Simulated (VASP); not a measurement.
# AlSi16O32 (a cell with a defect) in VASP: further runs

Runs on AlSi16O32 (a cell with a defect). Level: PBE. Tasks: single point.

Program: VASP 6.6.1. These are calculated values, not measurements. Logs are shortened: lines on timing, memory, paths and dates and some standing lists are left out, and cuts for length are marked.

## (1) The cell of the first run

The cell holds a defect, 49 atoms: a = 10.098 Å, b = 10.098 Å, c = 10.098 Å, α = 119.58°, β = 119.58°, γ = 90.74°.

## (2) Single point, PBE, collinear spin

Contents of INCAR:

```
SYSTEM = AlSi16O32
PREC     = Accurate       ! precision mode
ENCUT    = 520            ! plane-wave cutoff, eV
EDIFF    = 1E-6           ! SCF threshold, eV
ISMEAR   = 0              ! smearing method
SIGMA    = 0.01           ! smearing width, eV
LREAL    = Auto         
LASPH    = .TRUE.         ! aspherical terms in the spheres
NELM     = 200            ! most SCF steps
ALGO     = Normal         ! electronic algorithm
ISIF     = 2              ! what is computed and relaxed
LWAVE    = .FALSE.        ! write WAVECAR
LCHARG   = .FALSE.        ! write CHGCAR
ISPIN    = 2              ! spin polarisation
MAGMOM   = 0 0 0 0 0 0 0 0 0 0 0 0 0 0 0 0 0 0 0 0.01 0 0 0 0 0.05 0 0 0 0.05 0.05 0 0 0 0 0 0.01 0 0 0 0 0.01 0 0.02 0 0 0 0 0 0.16 ! initial moments
LORBIT   = 11             ! projections on sites
NUPDOWN  = 1.0            ! fixed moment
GGA      = PE             ! functional
NBANDS   = 164            ! bands
NELECT   = 257.0        
GGA_COMPAT= .FALSE.
```

Contents of KPOINTS:

```
Automatic mesh
0
G
  1 1 1
  0 0 0
```

Contents of POSCAR:

```
AlSi16O32
1.0
   -5.0813926900      5.0813926900      7.0944098900
    5.0813926900     -5.0813926900      7.0944098900
    5.0813926900      5.0813926900     -7.0944098900
Si O Al
16 32 1
Direct
    0.1077813743      0.1146454651      0.7224610478
    0.1490964852      0.6303015835      0.2911988278
    0.5516550114      0.0874582089      0.1657337194
    0.6466316189      0.6265681998      0.7373856444
    0.4819972512      0.2577474359     -0.0381234535
    0.5196997889      0.7714823397      0.5113685230
    0.9307684894      0.2363536939      0.4758880630
    1.0196163320      0.7625612018      0.0508234780
    0.0407738868      0.2633047104      0.0266543608
    0.0157903920      0.7417465373      0.5243321586
    0.5176484915      0.2518026895      0.4996859816
    0.4829631754      0.7120317985     -0.0454510536
    0.1374390511      0.1454873705      0.2921695336
    0.1084556457      0.6101077513      0.7673143074
    0.6620432302      0.1403421603      0.7592878563
    0.6299621354      0.6350260426      0.2519001671
    0.1064956230      0.1636541346      0.8997730423
    0.0757430593      0.6237424913      0.4010200631
    0.4947614567      0.1786285158      0.3038074549
    0.5332984585      0.6764965720      0.8146926631
   -0.0289952596      0.4295662255      0.6064811917
    0.1104516140      0.9588154671      0.2061826634
    0.5516761754      0.4397333883      0.1414978803
    0.6351265779      0.9553072765      0.6966585723
    0.2869313995      0.2300812055      0.7939959170
    0.3326940727      0.7585441935      0.4386470631
    0.7522848847      0.1452436242      0.2842888281
    0.8354235206      0.7363728010      0.9022793710
    0.3338527711      0.2519191868      0.4653564722
    0.2874306559      0.5737579266      0.8110150694
    0.8535666342      0.2445652919      0.8998711358
    0.8213826954      0.6930809613      0.4059917595
    0.0574570819      0.1907587471      0.1466020973
    0.0804433374      0.7268935180      0.6985697924
    0.5799749313      0.1404084306      0.5733500900
    0.5992473816      0.6729395752      0.1008790800
    0.1543626542      0.4514482022      0.1680166320
    0.0972060347      0.9295450186      0.6077013357
    0.6337714211      0.4379858203      0.6570919124
    0.4752433597      0.8924281356      0.0545622097
    0.0888798905      0.2295924853      0.4510203778
    0.1175505439      0.6921873059      0.9559651456
    0.5753454323      0.2282076421      0.8639483713
    0.5398841008      0.7295116822      0.3458737694
    0.4761065477      0.1290450854      0.0116075842
    0.5776171725      0.6470369924      0.5686179385
    0.9669690719      0.1563313445      0.5903099888
    1.0286304299      0.6822560128      0.1579041677
    0.3079383776      0.3498913009      0.6857160453
```

Potentials or basis: VASP PAW PBE potentials, release 64 (Si, O, Al).

Run with:

```console
cat potpaw_PBE.64/Si/POTCAR potpaw_PBE.64/O/POTCAR potpaw_PBE.64/Al/POTCAR > POTCAR
mpirun -np 1 vasp_gam > vasp.out
```

OUTCAR:

```text
SYSTEM = AlSi16O32
   PREC = Accurate
   ENCUT = 520
   EDIFF = 1E-6
   ISMEAR = 0
   LREAL = Auto
   LASPH = .TRUE.
   NELM = 200
   ISIF = 2
   ISPIN = 2
   LORBIT = 11
   NUPDOWN = 1.0
   GGA = PE
   NELECT = 257.0

 ion  position               nearest neighbor table
   1  0.108  0.115  0.722-  38 1.61  17 1.61  47 1.64  25 1.73   7 3.10   5 3.10   9 3.11  10 3.11

   2  0.149  0.630  0.291-  26 1.63  37 1.63  48 1.63  18 1.63  10 3.03   9 3.05   8 3.08   6 3.08

   3  0.552  0.087  0.166-  40 1.63  19 1.63  45 1.63  27 1.66   5 3.13  11 3.14  12 3.15
   4  0.647  0.627  0.737-  46 1.62  28 1.62  39 1.63  20 1.64   6 3.07  11 3.10   8 3.15
   5  0.482  0.258  0.962-  23 1.61  43 1.61  45 1.62  25 1.75  49 3.08   1 3.10   3 3.13  16 3.14

   6  0.520  0.771  0.511-  26 1.63  44 1.63  46 1.63  24 1.63  15 3.05  16 3.06   4 3.07   2 3.08

   7  0.931  0.236  0.476-  27 1.61  21 1.62  47 1.62  41 1.73   1 3.10  14 3.13  49 3.14
   8  0.020  0.763  0.051-  48 1.61  28 1.62  42 1.64  22 1.64   2 3.08  14 3.10   4 3.15
   9  0.041  0.263  0.027-  31 1.62  37 1.62  17 1.64  33 1.65   2 3.05   1 3.11  15 3.14
  10  0.016  0.742  0.524-  32 1.61  18 1.62  34 1.64  38 1.64   2 3.03  14 3.11   1 3.11
  11  0.518  0.252  0.500-  39 1.61  35 1.61  19 1.62  29 1.71  15 3.07   4 3.10   3 3.14
  12  0.483  0.712  0.955-  36 1.61  20 1.61  40 1.62  30 1.75  49 3.03  16 3.12  14 3.14   3 3.15

  13  0.137  0.145  0.292-  22 1.59  33 1.59  29 1.68  41 1.73  49 2.84
  14  0.108  0.610  0.767-  34 1.60  42 1.61  21 1.64  30 1.73   8 3.10  10 3.11   7 3.13  12 3.14

  15  0.662  0.140  0.759-  24 1.62  31 1.62  35 1.64  43 1.64   6 3.05  11 3.07   9 3.14
  16  0.630  0.635  0.252-  32 1.61  44 1.62  23 1.64  36 1.64   6 3.06  12 3.12   5 3.14
  17  0.106  0.164  0.900-   1 1.61   9 1.64
  18  0.076  0.624  0.401-  10 1.62   2 1.63
  19  0.495  0.179  0.304-  11 1.62   3 1.63
  20  0.533  0.676  0.815-  12 1.61   4 1.64
  21  0.971  0.430  0.606-   7 1.62  14 1.64
  22  0.110  0.959  0.206-  13 1.59   8 1.64
  23  0.552  0.440  0.141-   5 1.61  16 1.64
  24  0.635  0.955  0.697-  15 1.62   6 1.63
  25  0.287  0.230  0.794-   1 1.73   5 1.75  49 2.06
  26  0.333  0.759  0.439-   2 1.63   6 1.63
  27  0.752  0.145  0.284-   7 1.61   3 1.66
  28  0.835  0.736  0.902-   8 1.62   4 1.62
  29  0.334  0.252  0.465-  13 1.68  11 1.71  49 2.10
[... 6 lines left out ...]
  36  0.599  0.673  0.101-  12 1.61  16 1.64
  37  0.154  0.451  0.168-   9 1.62   2 1.63
  38  0.097  0.930  0.608-   1 1.61  10 1.64
  39  0.634  0.438  0.657-  11 1.61   4 1.63
  40  0.475  0.892  0.055-  12 1.62   3 1.63
  41  0.089  0.230  0.451-  13 1.73   7 1.73  49 1.97
  42  0.118  0.692  0.956-  14 1.61   8 1.64
  43  0.575  0.228  0.864-   5 1.61  15 1.64
  44  0.540  0.730  0.346-  16 1.62   6 1.63
  45  0.476  0.129  0.012-   5 1.62   3 1.63
  46  0.578  0.647  0.569-   4 1.62   6 1.63
  47  0.967  0.156  0.590-   7 1.62   1 1.64
  48  0.029  0.682  0.158-   8 1.61   2 1.63
  49  0.308  0.350  0.686-  41 1.97  30 2.05  25 2.06  29 2.10  13 2.84  12 3.03   5 3.08   7 3.14

  LATTYP: Found a body centered tetragonal cell.
 ALAT       =    10.1627853800
 C/A-ratio  =     1.3961546219

  Lattice vectors:

 A1 = (  -5.0813926900,   5.0813926900,   7.0944098900)
 A2 = (   5.0813926900,  -5.0813926900,   7.0944098900)
 A3 = (   5.0813926900,   5.0813926900,  -7.0944098900)

Analysis of symmetry for initial positions (statically):
=====================================================================
 Subroutine PRICEL returns:
 Original cell was already a primitive cell.

 Routine SETGRP: Setting up the symmetry group for a
 body centered tetragonal supercell.

 Subroutine GETGRP returns: Found  1 space group operations
 (whereof  1 operations were pure point group operations)
 out of a pool of 16 trial point group operations.

The static configuration has the point symmetry C_1 .

Analysis of symmetry for dynamics (positions and initial velocities):
=====================================================================
 Subroutine PRICEL returns:
 Original cell was already a primitive cell.

 Routine SETGRP: Setting up the symmetry group for a
[... 186 lines left out ...]
   LSORBIT =      F    spin-orbit coupling
   LASPH  =      T    aspherical Exc in radial PAW
   ENCUT  =  520.0 eV  38.22 Ry    6.18 a.u.  18.78 18.78 18.78*2*pi/ulx,y,z
   NELM   =    200;   NELMIN=  2; NELMDL= -5     # of ELM steps
   EDIFF  = 0.1E-05   stopping-criterion for ELM
   LREAL  =      T    real-space projection
   EDIFFG = 0.1E-04   stopping-criterion for IOM
   NSW    =      0    number of steps for IOM
   IBRION =     -1    ionic relax: 0-MD 1-quasi-New 2-CG
   NFREE  =      0    steps in history (QN), initial steepest desc. (CG)
   ISIF   =      2    stress and relaxation
   ISYM   =      2    0-nonsym 1-usesym 2-fastsym
   POTIM  = 0.5000    time-step for ionic-motion
   TEBEG  =    0.0;   TEEND  =   0.0 temperature during run
   PSTRESS=    0.0 pullay stress
   NELECT =     257.0000    total number of electrons
   NUPDOWN=       1.0000    fix difference up-down
   EMIN   =  10.00;   EMAX   =-10.00  energy-range for DOS
   EFERMI =   0.00;   METHOD = LEGACY
   ISMEAR =     0;   SIGMA  =   0.01  broadening in eV -4-tet -1-fermi 0-gaus
   EFERMI_NEDOS =   21; number of points for ismear=-14 and -15
   IALGO  =     38    algorithm
   IMIX   =      4    mixing-type and parameters
     AMIX     =   0.40;   BMIX     =  1.00
     AMIX_MAG =   1.60;   BMIX_MAG =  1.00
  volume/ion in A,a.u.               =      14.95       100.91
  Fermi-wavevector in a.u.,A,eV,Ry     =   1.154530  2.181746 18.135748  1.332940
  Thomas-Fermi vector in A             =   2.291166
   LORBIT       =     11    0 simple, 1 ext, 2 COOP (PROOUT), +10 PAW based schemes
   GGA     = PE    functional components
   LHFCALC =     F    Hartree Fock is set to
   AEXX    =    0.0000 exact exchange contribution
   IVDW    =     0    specifies the selected vdW correction
   LEPSILON=     F    determine dielectric tensor
   LRPA    =     F    only Hartree local field effects (RPA)
 spin polarized calculation
 Gauss-broadening in eV      SIGMA  =   0.01
  energy-cutoff  :      520.00
  volume of cell :      732.73
 maximum number of plane-waves:      9870
 NGX is ok and might be reduce to    80

 number of electron     257.0000005 magnetization       1.0001611

 Free energy of the ion-electron system (eV)
  ---------------------------------------------------
  ext. energy  EPLUGINS =         0.00000000
  ---------------------------------------------------
  free energy    TOTEN  =      -387.06423425 eV

  energy without entropy =     -387.06423425  energy(sigma->0) =     -387.06423425

 E-fermi :   0.2138     XC(G=0):  -8.2043

 val. band max:        2.7924355346   @ k =   0.0000   0.0000   0.0000
 cond. band min:       3.9608661307   @ k =   0.0000   0.0000   0.0000
 fundamental gap:      1.1684305961
 Fermi energy:         2.8482918559

 spin component 1

 k-point     1 :       0.0000    0.0000    0.0000
  band No.  band energies     occupation
      1     -19.9599      1.00000
      2     -19.3375      1.00000
      3     -19.1801      1.00000
      4     -19.1284      1.00000
      5     -18.8741      1.00000
      6     -18.6831      1.00000
[... 132 lines left out ...]
    139       8.3634      0.00000
    140       8.3963      0.00000
 Fermi energy:         0.2137632054

 spin component 2

 k-point     1 :       0.0000    0.0000    0.0000
  band No.  band energies     occupation
      1     -19.9327      1.00000
      2     -19.3012      1.00000
      3     -19.1376      1.00000
      4     -19.1097      1.00000
      5     -18.8703      1.00000
      6     -18.6582      1.00000
[... 132 lines left out ...]
    139       8.3790      0.00000
    140       8.4122      0.00000
 [bands above 140 left out]

------------------------ aborting loop because EDIFF is reached ----------------------------------------

  FORCE on cell =-STRESS in cart. coord.  units (eV):
  Direction    XX          YY          ZZ          XY          YZ          ZX
  --------------------------------------------------------------------------------------
  -------------------------------------------------------------------------------------
  Total      -17.5616803    -21.7802177    -16.3247728      1.1207921     -2.1234119      0.9663095
  in kB      -38.4003217    -47.6245640    -35.6957033      2.4507209     -4.6430467      2.1129297
  external PRESSURE =     -40.5735297 kB  Pullay stress =       0.0000000 kB

 VOLUME and BASIS-vectors are now :
 -----------------------------------------------------------------------------
  energy-cutoff  :      520.00
  volume of cell :      732.73
      direct lattice vectors                 reciprocal lattice vectors
    -5.081392690  5.081392690  7.094409890     0.000000000  0.098398221  0.070478025
     5.081392690 -5.081392690  7.094409890     0.098398221  0.000000000  0.070478025
     5.081392690  5.081392690 -7.094409890     0.098398221  0.098398221  0.000000000

 POSITION                                       TOTAL-FORCE (eV/Angst)
 -----------------------------------------------------------------------------------
      3.70599      3.63623     -3.54745        -0.016696      0.020780      0.001720
      3.92489     -0.96550      3.46349         0.004542     -0.008461      0.001256
     -1.51661      3.20092      3.35835        -0.015874     -0.024173     -0.017439
      3.64500      3.84890      3.80129         0.010013      0.011907      0.005799
      3.74817      6.02717     -1.57589        -0.017647     -0.019912     -0.020134
      3.87787      1.31906      5.53232         0.006123     -0.013118      0.007323
[... 41 lines left out ...]
      4.12370     -2.51896      3.92308        -0.005859      0.023834      0.003280
      3.69757      3.27121     -0.19784         0.003165      0.014737      0.016653
 -----------------------------------------------------------------------------------
    total drift:                               -0.004760     -0.003128      0.002986

  FREE ENERGIE OF THE ION-ELECTRON SYSTEM (eV)
  ---------------------------------------------------
  free  energy   TOTEN  =      -387.0642342457 eV

  energy  without entropy=     -387.0642342457  energy(sigma->0) =     -387.06423425

 total charge

# of ion       s       p       d       tot
------------------------------------------
    1        0.635   0.950   0.000   1.584
    2        0.638   0.969   0.000   1.607
    3        0.620   0.936   0.000   1.556
    4        0.632   0.968   0.000   1.600
    5        0.631   0.950   0.000   1.581
    6        0.637   0.968   0.000   1.605
[... 41 lines left out ...]
   48        1.548   3.681   0.000   5.229
   49        0.411   0.243   0.000   0.654
--------------------------------------------------
tot         60.003 133.179   0.000 193.182

 magnetization (x)

# of ion       s       p       d       tot
------------------------------------------
    1        0.004   0.004   0.000   0.007
    2        0.000   0.000   0.000   0.000
    3        0.002   0.000   0.000   0.002
    4        0.000   0.000   0.000   0.000
    5        0.000  -0.001   0.000  -0.000
    6        0.000   0.000   0.000   0.000
[... 41 lines left out ...]
   48        0.000   0.000   0.000   0.000
   49        0.191   0.046   0.000   0.237
--------------------------------------------------
tot          0.277   0.191   0.000   0.468
```

Wall time 11 min (1 thread of Oxide Virtual Turin-like, shared host); peak memory 1.3 GiB.

Results:

- Free energy: -387.0642 eV
- Largest force: 0.036 eV/Å
- Net moment: 1.00 μB per cell
- Site moments: Si +0.01, +0.00, -0.00 (each value once); O +0.00, +0.01, +0.04, +0.05, +0.02 (each value once); Al +0.24 μB
- Valence electrons inside the program's atomic spheres: Si 1.58, 1.61, 1.56, 1.60, 1.57, 1.59 (each value once); O 5.22, 5.23, 5.24, 5.15, 5.21, 5.19, 5.25, 5.18 (each value once); Al 0.65

Forces on the atoms (eV/Å):
```
Si  -0.017  0.021  0.002
Si   0.005 -0.008  0.001
Si  -0.016 -0.024 -0.017
Si   0.010  0.012  0.006
Si  -0.018 -0.020 -0.020
Si   0.006 -0.013  0.007
Si  -0.008 -0.017 -0.002
Si   0.018  0.004  0.030
Si  -0.027  0.021 -0.001
Si   0.032  0.006 -0.009
Si  -0.014 -0.007  0.004
Si   0.001 -0.017 -0.004
Si   0.003 -0.006 -0.002
Si   0.013  0.023 -0.006
Si   0.018  0.005  0.009
Si  -0.006  0.018  0.002
O    0.019 -0.013 -0.002
O   -0.007 -0.007  0.013
O   -0.001  0.015 -0.001
O   -0.017  0.005  0.001
O    0.004  0.015  0.017
O   -0.027 -0.005 -0.023
O    0.015 -0.009  0.024
O   -0.004 -0.007  0.002
O   -0.001  0.001 -0.009
O   -0.016  0.009 -0.003
O    0.004 -0.017 -0.020
O   -0.005  0.016 -0.007
O    0.008  0.016  0.000
O    0.002 -0.004  0.000
O   -0.009  0.004 -0.026
O   -0.008 -0.010  0.011
O    0.009 -0.009  0.023
O   -0.012 -0.021  0.010
O    0.013  0.005 -0.002
O    0.005  0.007 -0.013
O    0.014 -0.007 -0.007
O   -0.006 -0.001 -0.021
O    0.003 -0.019 -0.013
O    0.000  0.006  0.014
O   -0.002 -0.009 -0.001
O    0.020 -0.013 -0.018
O   -0.022  0.001  0.009
O    0.009  0.007 -0.006
O    0.013  0.013  0.013
O    0.005 -0.015  0.012
O   -0.004  0.007  0.004
O   -0.006  0.024  0.003
Al   0.003  0.015  0.017
```

Caveat: the k points lie up to 0.76 Å⁻¹ apart; the cell carries a net charge on a neutralising background, which shifts energy and pressure; the cell is charged against a uniform background, so pressure and absolute levels hang on convention; the total moment is fixed, so each spin has its own Fermi level and the state may be an excited one.

(Continued in part 2 of 2.)
